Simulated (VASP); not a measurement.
Wanted: the native input for a VASP 6.6.1 run.

```yaml
Task: single point
Functional: LDA
Potentials_or_basis: VASP PAW LDA potentials, release 64 (In_d, P)
Cutoff: 400 eV
k_mesh: 9 × 9 × 1
Occupations: gaussian, width 0.02 eV
Spin: no spin polarisation
Dipole_correction: yes
Further_INCAR_settings: ALGO = Normal; EDIFF = 1e-06; NBANDS = 16; NELMDL = -8
```

The structure of InP lies in POSCAR:

```
InP
1.0
    4.3450000000      0.0000000000      0.0000000000
   -2.1725000000      3.7628803794      0.0000000000
    0.0000000000      0.0000000000     28.0000000000
In P
1 1
Direct
    0.3333333333      0.6666666667      0.5076607143
    0.6666666667      0.3333333333      0.4923392857
```

These files were run (other wordings do the same):

INCAR

```
SYSTEM = InP
ALGO = Normal
DIPOL = 0.5 0.5 0.500
EDIFF = 1E-6
ENCUT = 400
GGA = CA
GGA_COMPAT = .False.
IDIPOL = 3
ISIF = 2
ISMEAR = 0
LASPH = .True.
LCHARG = .True.
LDIPOL = .True.
LELF = .True.
LREAL = .False.
LVACPOTAV = .True.
LVHAR = .True.
LWAVE = .False.
NBANDS = 16
NELM = 120
NELMDL = -8
PREC = Accurate
SIGMA = 0.02
```

KPOINTS

```
k-points
0
Gamma
  9 9 1
  0 0 0
```

Potentials or basis: VASP PAW LDA potentials, release 64 (In_d, P).

Command:

```sh
$ cat potpaw_LDA.64/In_d/POTCAR potpaw_LDA.64/P/POTCAR > POTCAR
$ mpirun -np 1 vasp_std > vasp.out
```

It gave:

```json
{
 "Largest force": "0.141 eV/Å",
 "Band gap on the k mesh": "0.27 eV (least direct gap 0.73 eV)"
}
```

Caveat: semilocal functionals underestimate gaps, and a narrow one can read as zero; spin-orbit coupling is left out, which moves the levels of the heavy elements.

It took 100 s on 1 thread of Intel Xeon 8481C, on a shared host, peak memory 0.32 GiB.
